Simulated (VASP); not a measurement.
A run of VASP 6.6.1 is set up as follows.

The input INCAR:

```
SYSTEM = TiH
  PREC = Accurate
  ENCUT = 500
  EDIFF = 1E-7
  ISMEAR = -1
  SIGMA = 0.05
  LREAL = .False.
  LASPH = .True.
  NELM = 120
  ALGO = Normal
  ISIF = 3
  LWAVE = .False.
  LCHARG = .False.
  GGA = PS
  IBRION = 2
  NSW = 50
  EDIFFG = -0.03
  GGA_COMPAT = .False.
  NELMIN = 4
```

The input KPOINTS:

```
Automatic mesh
0
Gamma
  8 8 5
  0 0 0
```

POSCAR

```
TiH
1.0
    2.9474930000      0.0000000000      0.0000000000
    0.0000000000      2.9474930000      0.0000000000
    0.0000000000      0.0000000000      4.5681400000
Ti H
2 2
Direct
    0.5000000000      0.0000000000      0.5000000000
    0.0000000000      0.5000000000      0.0000000000
    0.0000000000      0.0000000000      0.2500000000
    0.0000000000      0.0000000000      0.7500000000
```

Potentials or basis: VASP PAW PBE potentials, release 64 (Ti_sv, H).

Command:

```bash
$ cat potpaw_PBE.64/Ti_sv/POTCAR potpaw_PBE.64/H/POTCAR > POTCAR
$ mpirun -np 1 vasp_std > vasp.out
```

(1) Predict the relaxed cell.

(2) Estimate the band gap on the k mesh.

(3) Predict the space group after relaxing (to 0.1 Å).

Answers

(1) a = 2.919 Å, b = 2.919 Å, c = 4.543 Å, α = 90.00°, β = 90.00°, γ = 90.00°.

(2) zero (bands 13 and 14 overlap by 0.42 eV).

(3) P4_2/mmc (No. 131).

Time and hardware: the PBEsol cell relaxation behind this (4 atoms in its input) needed 93 s of wall time on one MPI rank of Intel Xeon 8481C. The host was shared, so the time is rough.
